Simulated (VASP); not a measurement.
A run of VASP 6.6.1 is set up as follows.

File INCAR:

```
SYSTEM = Zr11Os4
ALGO = Fast
EDIFF = 1E-6
ENCUT = 520
GGA = PE
ISIF = 2
ISMEAR = 0
LASPH = .True.
LCHARG = .False.
LREAL = Auto
LUSENCCL = .False.
LWAVE = .False.
NBANDS = 185
NELM = 60
PREC = Accurate
SIGMA = 0.1
```

KPOINTS

```
k-points
0
Gamma
  6 6 6
  0 0 0
```

POSCAR

```
Zr11Os4
1.0
    0.0000000000      6.7462522605      6.7462522605
    6.7462522605      0.0000000000      6.7462522605
    6.7462522605      6.7462522605      0.0000000000
Zr Os
22 8
Direct
    0.7996562850      0.7996562850      0.2003437150
    0.2003437150      0.7996562850      0.2003437150
    0.7996562850      0.2003437150      0.2003437150
    0.2003437150      0.2003437150      0.7996562850
    0.7996562850      0.2003437150      0.7996562850
    0.2003437150      0.7996562850      0.7996562850
    0.6166846293      0.6166846293      0.1499461122
    0.6166846293      0.1499461122      0.6166846293
    0.1499461122      0.6166846293      0.6166846293
    0.6166846293      0.6166846293      0.6166846293
    0.3833153707      0.3833153707      0.8500538878
    0.3833153707      0.8500538878      0.3833153707
    0.8500538878      0.3833153707      0.3833153707
    0.3833153707      0.3833153707      0.3833153707
    0.8368100040      0.8368100040      0.4895699881
    0.8368100040      0.4895699881      0.8368100040
    0.4895699881      0.8368100040      0.8368100040
    0.8368100040      0.8368100040      0.8368100040
    0.1631899960      0.1631899960      0.5104300119
    0.1631899960      0.5104300119      0.1631899960
    0.5104300119      0.1631899960      0.1631899960
    0.1631899960      0.1631899960      0.1631899960
    0.0000000000      0.0000000000      0.0000000000
    0.5000000000      0.5000000000      0.5000000000
    0.0000000000      0.0000000000      0.5000000000
    0.5000000000      0.0000000000      0.5000000000
    0.0000000000      0.5000000000      0.5000000000
    0.5000000000      0.5000000000      0.0000000000
    0.0000000000      0.5000000000      0.0000000000
    0.5000000000      0.0000000000      0.0000000000
```

Potentials or basis: VASP PAW PBE potentials, release 64 (Zr_sv, Os).

Launch:

```bash
$ cat potpaw_PBE.64/Zr_sv/POTCAR potpaw_PBE.64/Os/POTCAR > POTCAR
$ mpirun -np 1 vasp_std > vasp.out
```

(1) Predict the pressure.

(2) What does it give for the largest force?

(3) Estimate the band gap on the k mesh.

Answers

(1) 0.0 GPa.

(2) 0.013 eV/Å.

(3) zero (bands 164 and 165 overlap by 0.36 eV).

Caveat: spin-orbit coupling is left out, which moves the levels of the heavy elements.

Cost: the PBE single point behind this (30 atoms in its input) took 17 min (wall time) on one NVIDIA H100 GPU, with one MPI rank of AMD EPYC 7R13 (Zen 3). The host and GPU were shared with other jobs, which can slow a run.
